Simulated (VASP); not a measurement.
Crystal: Li4NbO4.

```xyz
9
Lattice="-3.8664 3.8664 1.6667 3.8664 -3.8664 1.6667 3.8664 3.8664 -1.6667" Properties=species:S:1:pos:R:3 pbc="T T T"
Li    1.2280    2.6011    0.0000
Li   -1.2653    2.6384    1.6667
Li    5.1318    1.2280    0.0000
Li    2.6384    1.2653    1.6667
Nb    0.0000    0.0000    0.0000
O     0.6046    5.8560    0.0000
O     1.9896    3.2618    1.6667
O     1.8769    0.6046    0.0000
O     3.2618   -1.9896    1.6667
```

| Item | Value |
| --- | --- |
| Program | VASP 6.6.1 |
| Task | relaxation of cell and atoms |
| Functional | PBEsol |
| Potentials or basis | VASP PAW PBE potentials, release 64 (Li_sv, Nb_sv, O) |
| Cutoff | 750 eV |
| k mesh | 6 × 6 × 6 |
| Occupations | gaussian, width 0.1 eV |
| Spin | no spin polarisation |

At the start: pressure -6.4 GPa; volume 11.07 Å³/atom.

**Question.** How do energy, volume and symmetry change on relaxing?

**Answer.** Over 7 steps the energy falls by 12.7 meV/atom and the volume is 10.52 Å³/atom (-5.0 %); space group I4/m (No. 87, to 0.1 Å) before and after.

Step by step:
```
step  energy change (eV)  largest force (eV/Å)  pressure (GPa)  volume (Å³)
   1              0.0000                0.8400           -6.43        99.67
   2              0.0797                1.8398            7.28        93.38
   3             -0.0962                0.1904           -1.20        96.87
   4             -0.0962                0.2120           -1.08        96.81
   5             -0.1104                0.0904           -0.46        95.58
   6             -0.1137                0.0530            0.04        94.67
   7             -0.1143                0.0446            0.02        94.67
```

Final structure:
```
Li Nb O
1.0
    -3.80569    3.80569    1.63411
     3.80569   -3.80569    1.63411
     3.80569    3.80569   -1.63411
Li Nb O
4 1 4
Direct
  0.33580 0.15867 0.49447
  0.84133 0.33580 0.17713
  0.15867 0.66420 0.82287
  0.66420 0.84133 0.50553
  0.00000 0.00000 0.00000
  0.75840 0.07888 0.83727
  0.92112 0.75840 0.67952
  0.07888 0.24160 0.32048
  0.24160 0.92112 0.16273
```

Caveat: the PAW data sets were made with another functional, which shifts forces and pressure a little; an odd number of electrons without spin polarisation forces a metal; a magnetic or distorted state may lie lower; the relaxation stopped at a loose force limit of 0.05 eV/Å, so its end isn't a converged minimum.

Run time: the PBEsol cell relaxation behind this (9 atoms in its input) took 34 min (wall time) on one MPI rank of virtual AMD Turin. The command was `mpirun -np 1 vasp_std > vasp.out`. The host was shared with other jobs, which can slow a run.
